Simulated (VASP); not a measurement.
# AlP (F-43m) in VASP: single point with LDA

Aim: the single point of AlP with LDA.

Program: VASP 6.6.1. These are calculated values, not measurements. Logs are shortened: lines on timing, memory, paths and dates and some standing lists are left out, and cuts for length are marked.

### Step 1. The cell of the first run

The structure is cubic, space group F-43m (No. 216). Conventional cell: a = 5.451 Å, b = 5.451 Å, c = 5.451 Å, α = 90.00°, β = 90.00°, γ = 90.00°. Al (site symmetry -43m) has 4 P at 2.36 Å within 3.1 Å. P (site symmetry -43m) has 4 Al at 2.36 Å within 3.1 Å.

### Step 2. Single point, LDA

Input file INCAR:

```
PREC     = Accurate       # precision mode
ENCUT    = 500            # plane-wave cutoff, eV
EDIFF    = 1E-6           # SCF threshold, eV
ISMEAR   = 0              # smearing method
SIGMA    = 0.01           # smearing width, eV
LREAL    = False          # projectors in reciprocal space
LASPH    = True           # aspherical terms in the spheres
NELM     = 120            # most SCF steps
ALGO     = Normal         # electronic algorithm
ISIF     = 2              # what is computed and relaxed
LWAVE    = False          # write WAVECAR
LCHARG   = False          # write CHGCAR
GGA      = CA             # functional
NBANDS   = 11             # bands
GGA_COMPAT= False
```

Input file KPOINTS:

```
Automatic mesh
0
Gamma
  4 4 4
```

Input file POSCAR:

```
AlP
1.0
    0.0000000000      2.7255000000      2.7255000000
    2.7255000000      0.0000000000      2.7255000000
    2.7255000000      2.7255000000      0.0000000000
Al P
1 1
Direct
    0.0000000000      0.0000000000      0.0000000000
    0.2500000000      0.2500000000      0.2500000000
```

Potentials or basis: VASP PAW LDA potentials, release 64 (Al, P).

Command:

```sh
cat potpaw_LDA.64/Al/POTCAR potpaw_LDA.64/P/POTCAR > POTCAR
mpirun -np 1 vasp_std > vasp.out
```

OUTCAR:

```text
PREC = Accurate
   ENCUT = 500
   EDIFF = 1E-6
   ISMEAR = 0
   LREAL = False
   LASPH = True
   NELM = 120
   ISIF = 2
   GGA = CA

 ion  position               nearest neighbor table
   1  0.000  0.000  0.000-   2 2.36   2 2.36   2 2.36   2 2.36
   2  0.250  0.250  0.250-   1 2.36   1 2.36   1 2.36   1 2.36

  LATTYP: Found a face centered cubic cell.
 ALAT       =     5.4510000000

  Lattice vectors:

 A1 = (   0.0000000000,   2.7255000000,   2.7255000000)
 A2 = (   2.7255000000,   0.0000000000,   2.7255000000)
 A3 = (   2.7255000000,   2.7255000000,   0.0000000000)

Analysis of symmetry for initial positions (statically):
=====================================================================
 Subroutine PRICEL returns:
 Original cell was already a primitive cell.

 Routine SETGRP: Setting up the symmetry group for a
 face centered cubic supercell.

 Subroutine GETGRP returns: Found 24 space group operations
 (whereof 24 operations were pure point group operations)
 out of a pool of 48 trial point group operations.

The static configuration has the point symmetry T_d .

Analysis of symmetry for dynamics (positions and initial velocities):
=====================================================================
 Subroutine PRICEL returns:
 Original cell was already a primitive cell.

 Routine SETGRP: Setting up the symmetry group for a
 face centered cubic supercell.

 Subroutine GETGRP returns: Found 24 space group operations
 (whereof 24 operations were pure point group operations)
 out of a pool of 48 trial point group operations.

The dynamic configuration has the point symmetry T_d .

 Subroutine INISYM returns: Found 24 space group operations
 (whereof 24 operations are pure point group operations),
 and found     1 'primitive' translations

----------------------------------------------------------------------------------------

                                     Primitive cell

  volume of cell :      40.4919

  direct lattice vectors                    reciprocal lattice vectors
     0.000000000  2.725500000  2.725500000    -0.183452578  0.183452578  0.183452578
     2.725500000  0.000000000  2.725500000     0.183452578 -0.183452578  0.183452578
     2.725500000  2.725500000  0.000000000     0.183452578  0.183452578 -0.183452578

  length of vectors
     3.854439064  3.854439064  3.854439064     0.317749185  0.317749185  0.317749185

  position of ions in fractional coordinates (direct lattice)
[... 68 lines left out ...]
   ISIF   =      2    stress and relaxation
   ISYM   =      2    0-nonsym 1-usesym 2-fastsym
   POTIM  = 0.5000    time-step for ionic-motion
   TEBEG  =    0.0;   TEEND  =   0.0 temperature during run
   PSTRESS=    0.0 pullay stress
   NELECT =       8.0000    total number of electrons
   NUPDOWN=      -1.0000    fix difference up-down
   EMIN   =  10.00;   EMAX   =-10.00  energy-range for DOS
   EFERMI =   0.00;   METHOD = LEGACY
   ISMEAR =     0;   SIGMA  =   0.01  broadening in eV -4-tet -1-fermi 0-gaus
   EFERMI_NEDOS =   21; number of points for ismear=-14 and -15
   IALGO  =     38    algorithm
   IMIX   =      4    mixing-type and parameters
     AMIX     =   0.40;   BMIX     =  1.00
     AMIX_MAG =   1.60;   BMIX_MAG =  1.00
  volume/ion in A,a.u.               =      20.25       136.63
  Fermi-wavevector in a.u.,A,eV,Ry     =   0.953488  1.801831 12.369596  0.909140
  Thomas-Fermi vector in A             =   2.082148
   LORBIT       =      0    0 simple, 1 ext, 2 COOP (PROOUT), +10 PAW based schemes
   GGA     = CA    functional components
   LHFCALC =     F    Hartree Fock is set to
   AEXX    =    0.0000 exact exchange contribution
   IVDW    =     0    specifies the selected vdW correction
   LEPSILON=     F    determine dielectric tensor
   LRPA    =     F    only Hartree local field effects (RPA)
 non-spin polarized calculation
 Gauss-broadening in eV      SIGMA  =   0.01
  energy-cutoff  :      500.00
  volume of cell :       40.49
 maximum number of plane-waves:      1056
   NGX = 13   NGY = 13   NGZ = 13

 number of electron       8.0000000 magnetization

 Free energy of the ion-electron system (eV)
  ---------------------------------------------------
  ext. energy  EPLUGINS =         0.00000000
  ---------------------------------------------------
  free energy    TOTEN  =       -11.30806123 eV

  energy without entropy =      -11.30806123  energy(sigma->0) =      -11.30806123

 E-fermi :   4.6085     XC(G=0):  -9.4576

 val. band max:        4.5368255604   @ k =   0.0000   0.0000   0.0000
 cond. band min:       5.9335359102   @ k =   0.5000   0.5000   0.0000
 fundamental gap:      1.3967103499
 Fermi energy:         4.6085413993

 k-point     1 :       0.0000    0.0000    0.0000
  band No.  band energies     occupation
      1      -7.0049      2.00000
      2       4.5368      2.00000
      3       4.5368      2.00000
      4       4.5368      2.00000
      5       7.6837      0.00000
      6       8.9865      0.00000
      7       8.9865      0.00000
      8       8.9865      0.00000
      9      13.3306      0.00000
     10      13.3306      0.00000
     11      14.5170      0.00000
[... 85 lines left out ...]
 k-point     8 :      -0.2500    0.5000    0.2500
  band No.  band energies     occupation
      1      -4.5535      2.00000
      2      -0.4552      2.00000
      3       1.2878      2.00000
      4       1.6463      2.00000
      5       8.7358      0.00000
      6      10.3910      0.00000
      7      10.5331      0.00000
      8      10.7795      0.00000
      9      15.6537      0.00000
     10      16.4582      0.00000
     11      17.7005      0.00000

------------------------ aborting loop because EDIFF is reached ----------------------------------------

  FORCE on cell =-STRESS in cart. coord.  units (eV):
  Direction    XX          YY          ZZ          XY          YZ          ZX
  --------------------------------------------------------------------------------------
  -------------------------------------------------------------------------------------
  Total       -0.0941033     -0.0941033     -0.0941033     -0.0000000     -0.0000000     -0.0000000
  in kB       -3.7234597     -3.7234597     -3.7234597     -0.0000000     -0.0000000     -0.0000000
  external PRESSURE =      -3.7234597 kB  Pullay stress =       0.0000000 kB

 VOLUME and BASIS-vectors are now :
 -----------------------------------------------------------------------------
  energy-cutoff  :      500.00
  volume of cell :       40.49
      direct lattice vectors                 reciprocal lattice vectors
     0.000000000  2.725500000  2.725500000    -0.183452578  0.183452578  0.183452578
     2.725500000  0.000000000  2.725500000     0.183452578 -0.183452578  0.183452578
     2.725500000  2.725500000  0.000000000     0.183452578  0.183452578 -0.183452578

 POSITION                                       TOTAL-FORCE (eV/Angst)
 -----------------------------------------------------------------------------------
      0.00000      0.00000      0.00000        -0.000000      0.000000     -0.000000
      1.36275      1.36275      1.36275         0.000000     -0.000000      0.000000
 -----------------------------------------------------------------------------------
    total drift:                               -0.000000     -0.000000     -0.000000

  FREE ENERGIE OF THE ION-ELECTRON SYSTEM (eV)
  ---------------------------------------------------
  free  energy   TOTEN  =       -11.3080612254 eV

  energy  without entropy=      -11.3080612254  energy(sigma->0) =      -11.30806123
```

OSZICAR:

```text
N       E                     dE             d eps       ncg     rms          rms(c)
DAV:   1     0.113318278147E+02    0.11332E+02   -0.29801E+03   176   0.536E+02
DAV:   2    -0.108150059474E+02   -0.22147E+02   -0.21038E+02   227   0.953E+01
DAV:   3    -0.117665712644E+02   -0.95157E+00   -0.94890E+00   212   0.178E+01
DAV:   4    -0.117748080144E+02   -0.82368E-02   -0.82359E-02   216   0.205E+00
DAV:   5    -0.117749159267E+02   -0.10791E-03   -0.10791E-03   237   0.231E-01    0.470E+00
DAV:   6    -0.113843213870E+02    0.39059E+00   -0.72872E-01   197   0.316E+00    0.294E+00
DAV:   7    -0.113133467185E+02    0.70975E-01   -0.24912E-01   209   0.198E+00    0.146E+00
DAV:   8    -0.113081719166E+02    0.51748E-02   -0.19523E-02   200   0.642E-01    0.172E-01
DAV:   9    -0.113080429537E+02    0.12896E-03   -0.11640E-03   216   0.179E-01    0.607E-02
DAV:  10    -0.113080576758E+02   -0.14722E-04   -0.41818E-05   200   0.339E-02    0.204E-02
DAV:  11    -0.113080614770E+02   -0.38012E-05   -0.62543E-06   212   0.139E-02    0.142E-02
DAV:  12    -0.113080612254E+02    0.25160E-06   -0.95848E-07   139   0.432E-03
   1 F= -.11308061E+02 E0= -.11308061E+02  d E =-.121831E-25
```

stdout:

```text
POSCAR found type information on POSCAR AlP
 POSCAR found :  2 types and       2 ions
 scaLAPACK will be used
 LDA part: xc-table for (Slater(with rela. corr.)+CA(PZ))
 , standard interpolation
 POSCAR, INCAR and KPOINTS ok, starting setup
 FFT: planning ... GRIDC
 FFT: planning ... GRID_SOFT
 FFT: planning ... GRID
 WAVECAR not read
 entering main loop
```

Run time: 5.9 s. Hardware: 1 thread of AMD EPYC 7R13, shared host; peak memory 0.1 GiB.

What came out:

| Quantity | Value |
| --- | --- |
| Free energy | -11.3081 eV |
| Pressure | -0.4 GPa |
| Band gap on the k mesh | 1.40 eV, indirect (least direct gap 3.15 eV) |

Caveat: the k points lie up to 0.50 Å⁻¹ apart.
